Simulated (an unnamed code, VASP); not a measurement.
# Os in VASP and in the unnamed code

The input INCAR:

```
SYSTEM = Os
  ALGO = Normal
  EDIFF = 1E-7
  ENCUT = 520
  GGA = CA
  ISIF = 2
  ISMEAR = 1
  LASPH = .TRUE.
  LCHARG = .FALSE.
  LREAL = .FALSE.
  LWAVE = .FALSE.
  NBANDS = 15
  NELM = 80
  PREC = Accurate
  SIGMA = 0.03
```

Contents of KPOINTS:

```
k-points
0
G
  13 13 8
  0 0 0
```

The input POSCAR:

```
Os
1.0
    2.7175247593      0.0000000000      0.0000000000
   -1.3587623796      2.3534454770      0.0000000000
    0.0000000000      0.0000000000      4.2844606214
Os
2
Direct
    0.3333333333      0.6666666667      0.2500000000
    0.6666666667      0.3333333333      0.7500000000
```

Input for the unnamed code:

```yaml
crystal:
  lattice:
    - [2.7175247593, 0.0, 0.0]
    - [-1.3587623796, 2.353445477, 0.0]
    - [0.0, 0.0, 4.2844606214]
  atoms:
    - { symbol: Os, position: [0.3333333333, 0.6666666667, 0.25] }
    - { symbol: Os, position: [0.6666666667, 0.3333333333, 0.75] }
hamiltonian:
  xc: lda
  pseudopotentials:
    kind: paw
    paw:
      Os: "pseudopotentials/Os.paw"
basis:
  ecutwfc: 420
  fft_grid_basis: typed
kpoints:
  mp_grid: { grid: [13, 13, 8], shift: [0, 0, 0] }
magnetization:
  spin_polarized: false
scf:
  occupations: { method: methfessel_paxton, width: 0.03 }
  lower_state_search: "off"
output:
  stress: true
```

Alike in both runs: task single point; functional LDA; k mesh 13 × 13 × 8; occupations methfessel-paxton of order 1, width 0.03 eV; no spin polarisation.

```csv
,VASP,unnamed code
version,VASP 6.6.1,unnamed code
potentials or method,"VASP PAW LDA potentials, release 64 (Os), cutoff 520 eV","plane waves (420 eV) with PAW, scalar-relativistic"
valence electrons in the cell,16,32
```

The unnamed code gave:

* pressure (GPa): -0.1
* traceless stress, the component that is largest in VASP (GPa): -0.71

Question: Which values does VASP return?

Answer: Pressure (GPa): 0.9; traceless stress, the component that is largest in VASP (GPa): -0.81.

LDA's correlation is that of Perdew and Zunger in VASP and of Perdew and Wang (1992) in the unnamed code. VASP's potentials hold 16 valence electrons a cell and the unnamed code's 32, so a difference there can come from the potentials and not from the codes.

Spin-orbit coupling is off throughout.

Cost of the runs:

|  | VASP | unnamed code |
| --- | --- | --- |
| wall time | not given | 1 s |
| run on | 1 core | 2 threads |
| processor | Intel Xeon Platinum 8259CL (Skylake/Cascade Lake) | Arm Neoverse V2 |
| launch command | `mpirun -np 1 vasp_std > vasp.out` | `dft run input.yaml --threads 2 --pin off --max-ram 5120MiB --backend cpu --events-out ev --progress --plain --runs-dir out` |

Each time is that of a single run on a host shared with other jobs, which can slow it. A time includes anything else that the run computed. The unnamed code was a development build. These times show the scale of the cost.
